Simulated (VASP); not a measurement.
Write the native input for VASP 6.6.1 that does the following.

* Task: relaxation of cell and atoms
* Functional: LDA
* Potentials or basis: VASP PAW LDA potentials, release 64 (Y_sv)
* Cutoff: 500 eV
* k mesh: 11 × 11 × 11
* Occupations: fermi-dirac, width 0.1 eV
* Spin: no spin polarisation
* Dipole correction: no
* Further INCAR settings: ALGO = Normal; EDIFF = 1e-07; IBRION = 2; EDIFFG = -0.01; NSW = 80; ISIF = 3

The structure of Y lies in POSCAR:

```
Y
1.0
    0.0000000000      2.5461215815      2.5461215815
    2.5461215815      0.0000000000      2.5461215815
    2.5461215815      2.5461215815      0.0000000000
Y
1
Direct
    0.0000000000      0.0000000000      0.0000000000
```

This isn't the form of Y at room conditions, which is hcp.

These files were run (other wordings do the same):

INCAR

```
PREC = Accurate ; ENCUT = 500
EDIFF = 1E-7 ; ISMEAR = -1
SIGMA = 0.1 ; LREAL = False
LASPH = True ; NELM = 120
ALGO = Normal ; ISIF = 3
LWAVE = False ; LCHARG = False
IBRION = 2 ; NSW = 80
EDIFFG = -0.01 ; GGA_COMPAT = False
NELMIN = 4
```

KPOINTS

```
regular mesh
0
Gamma
  11 11 11
```

Potentials or basis: VASP PAW LDA potentials, release 64 (Y_sv).

Command:

```sh
$ cat potpaw_LDA.64/Y_sv/POTCAR > POTCAR
$ mpirun -np 1 vasp_std > vasp.out
```

Results of the run:

```json
{
 "Relaxed volume": "29.43 Å³/atom",
 "Relaxed cell": "a = 3.466 Å, b = 3.466 Å, c = 3.466 Å, α = 60.00°, β = 60.00°, γ = 60.00°",
 "Space group after relaxing (to 0.1 Å)": "Fm-3m (No. 225)",
 "Energy gained by relaxing": "51.4 meV/atom",
 "Ionic steps": "3",
 "Pressure after relaxing": "0.0 GPa",
 "Band gap on the k mesh": "zero (an odd number of electrons rules out a gap without spin polarisation)"
}
```

Run time: 59 s on 1 thread of Intel Xeon 8481C, on a shared host, peak memory 0.17 GiB.
